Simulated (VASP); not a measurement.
Write the native input for VASP 6.6.1 that does the following.

- Task: single point
- Functional: PBE
- Dispersion: D3(BJ)
- Potentials or basis: VASP PAW PBE potentials, release 64 (Ta_pv, O)
- Cutoff: 520 eV
- k mesh: 9 × 9 × 1
- Occupations: gaussian, width 0.1 eV
- Spin: collinear spin
- Starting moments: [0.0, 0.0, 0.0, 2.0] μB
- Dipole correction: yes
- Further INCAR settings: ALGO = Normal; EDIFF = 1e-06; NBANDS = 26; NELMDL = -8

The structure of TaO3 lies in POSCAR:

```
TaO3
1.0
    3.0283507987      0.0000000000      0.0000000000
   -1.5141753994      2.6226287233      0.0000000000
    0.0000000000      0.0000000000     19.2525760668
Ta O
1 3
Direct
    0.0000000000      0.0000000000      0.2662650450
    0.3333333333      0.6666666667      0.3247656856
    0.6666666667      0.3333333333      0.2077644044
    0.4444444444      0.5555555556      0.4842248660
```

The input as run:

INCAR

```
SYSTEM = TaO3
ALGO     = Normal         ! electronic algorithm
DIPOL    = 0.5 0.5 0.321
EDIFF    = 1E-6           ! SCF threshold, eV
ENCUT    = 520            ! plane-wave cutoff, eV
GGA      = PE             ! functional
GGA_COMPAT= .False.      
IDIPOL   = 3            
ISIF     = 2              ! what is computed and relaxed
ISMEAR   = 0              ! smearing method
ISPIN    = 2              ! spin polarisation
IVDW     = 12             ! dispersion correction
LASPH    = .True.         ! aspherical terms in the spheres
LCHARG   = .False.        ! write CHGCAR
LDIPOL   = .True.       
LMAXMIX  = 4              ! l up to which the mixer works
LORBIT   = 11             ! projections on sites
LREAL    = .False.        ! projectors in reciprocal space
LWAVE    = .False.        ! write WAVECAR
MAGMOM   = 0 0 0 2        ! initial moments
NBANDS   = 26             ! bands
NELM     = 200            ! most SCF steps
NELMDL   = -8           
PREC     = Accurate       ! precision mode
SIGMA    = 0.1            ! smearing width, eV
```

KPOINTS

```
k-points
0
Gamma
  9 9 1
  0 0 0
```

Potentials or basis: VASP PAW PBE potentials, release 64 (Ta_pv, O).

The run is started by

```console
$ cat potpaw_PBE.64/Ta_pv/POTCAR potpaw_PBE.64/O/POTCAR > POTCAR
$ mpirun -np 1 vasp_std > vasp.out
```

Results of the run:

| Item | Value |
| --- | --- |
| Largest force | 0.331 eV/Å |
| Net moment | 1.92 μB per cell |
| Site moments | Ta -0.02; O +0.00, -0.00, +1.58 μB |
| Valence electrons inside the program's atomic spheres | Ta 8.82; O 5.02, 5.03, 4.54 |
| Dispersion energy per atom | -0.120 eV |

Wall time 15 min on 1 thread of Oxide Virtual Turin-like Processor, with other jobs on the host, peak memory 0.4 GiB.
